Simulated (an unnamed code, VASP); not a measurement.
**One calculation of Si2W, two programs**

Contents of INCAR:

```
SYSTEM = Si2W
PREC     = Accurate       ! precision mode
ENCUT    = 520            ! plane-wave cutoff, eV
EDIFF    = 1E-6           ! SCF threshold, eV
ISMEAR   = 0              ! smearing method
SIGMA    = 0.15           ! smearing width, eV
LREAL    = .False.        ! projectors in reciprocal space
LASPH    = .True.         ! aspherical terms in the spheres
NELM     = 80             ! most SCF steps
ALGO     = Normal         ! electronic algorithm
ISIF     = 2              ! what is computed and relaxed
LWAVE    = .False.        ! write WAVECAR
LCHARG   = .False.        ! write CHGCAR
GGA      = PE             ! functional
NBANDS   = 18             ! bands
```

The input KPOINTS:

```
regular mesh
0
Gamma
  18 18 18
  0 0 0
```

The input POSCAR:

```
Si2W
1.0
   -1.6146459823      1.6146459823      3.9336145459
    1.6146459823     -1.6146459823      3.9336145459
    1.6146459823      1.6146459823     -3.9336145459
Si W
2 1
Direct
    0.3557618575      0.3557618575      0.0000000000
    0.6442381425      0.6442381425      0.0000000000
    0.0000000000      0.0000000000      0.0000000000
```

Input for the unnamed code:

```yaml
crystal:
  lattice:
    - [-1.6146459823, 1.6146459823, 3.9336145459]
    - [1.6146459823, -1.6146459823, 3.9336145459]
    - [1.6146459823, 1.6146459823, -3.9336145459]
  atoms:
    - { symbol: Si, position: [0.3557618575, 0.3557618575, 0.0] }
    - { symbol: Si, position: [0.6442381425, 0.6442381425, 0.0] }
    - { symbol: W, position: [0.0, 0.0, 0.0] }
basis:
  ecutwfc: 420
kpoints:
  mp_grid: { grid: [18, 18, 18] }
hamiltonian:
  xc: pbe
  pseudopotentials: { kind: paw, paw: { folder: soft_1 } }
scf:
  occupations: { method: gaussian, width: 0.15 }
output:
  forces: true
  stress: true
  eigenvalues: true
```

Alike in both runs: task single point; functional PBE; k mesh 18 × 18 × 18; occupations gaussian, width 0.15 eV; no spin polarisation.

```csv
,VASP,unnamed code
version,VASP 6.6.1,unnamed code
potentials or method,"VASP PAW PBE potentials, release 64 (Si, W_sv)","scalar-relativistic, plane waves, PAW"
plane-wave cutoff (eV),520,420
valence electrons in the cell,22,22
```

The unnamed code gave:

- gap on the k mesh at the Fermi level (eV): none
- pressure (GPa): 9.4
- traceless stress, the component that is largest in VASP (GPa): 7.07
- rms of the force components (eV/Å): 2.003

Q: Which values does VASP return?

A: gap on the k mesh at the Fermi level (eV): none; pressure (GPa): 9.4; traceless stress, the component that is largest in VASP (GPa): 6.91; rms of the force components (eV/Å): 1.996.

Atom by atom the forces differ by 0.007 eV/Å (rms over components). A gap of «none» marks a metal or a gap that the smearing closes. With one functional, cell and mesh, what is left measures potentials, basis and numerics.

Neither program's run includes spin-orbit coupling.

Cost of the runs:

|  | unnamed code | VASP |
| --- | --- | --- |
| wall time | 15 s | not given |
| run on | 2 threads | 1 core |
| processor | Arm Neoverse N1 | Intel Xeon 6975P-C (Granite Rapids) |
| launch command | `dft run input.yaml --threads 2 --pin off --max-ram 4096MiB --backend cpu --events-out ev --progress --plain --runs-dir out` | `mpirun -np 1 vasp_std > vasp.out` |

Each time is that of a single run on a host shared with other jobs, which can slow it. A run may also have computed things that aren't shown. The unnamed code was a development build. These times show the scale of the cost.
